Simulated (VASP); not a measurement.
A run of VASP 6.6.1 is set up as follows.

File INCAR:

```
PREC = Accurate ; ENCUT = 500
EDIFF = 1E-6 ; ISMEAR = 0
SIGMA = 0.05 ; LREAL = False
LASPH = True ; NELM = 120
ALGO = Normal ; ISIF = 2
LWAVE = False ; LCHARG = True
GGA = CA ; LELF = True
LVHAR = True ; NBANDS = 11
GGA_COMPAT = False
```

Contents of KPOINTS:

```
regular mesh
0
Gamma
  20 20 20
```

POSCAR

```
Si
1.0
   -2.3097010917      2.3097010917      1.2604354434
    2.3097010917     -2.3097010917      1.2604354434
    2.3097010917      2.3097010917     -1.2604354434
Si
2
Direct
    0.0000000000      0.0000000000      0.0000000000
    0.7500000000      0.2500000000      0.5000000000
```

Potentials or basis: VASP PAW LDA potentials, release 64 (Si).

Command:

```console
$ cat potpaw_LDA.64/Si/POTCAR > POTCAR
$ mpirun -np 1 vasp_std > vasp.out
```

Question: Estimate the band gap on the k mesh.

Answer: Zero (bands 4 and 5 overlap by 7.17 eV).

Question: Estimate the pressure.

Answer: 14.1 GPa.

Caveat: the cell stands under pressure.

The LDA single point behind this (2 atoms in its input) took 3 min (wall time) on one MPI rank of Intel Xeon 8481C. The host was shared with other jobs, which can slow a run.
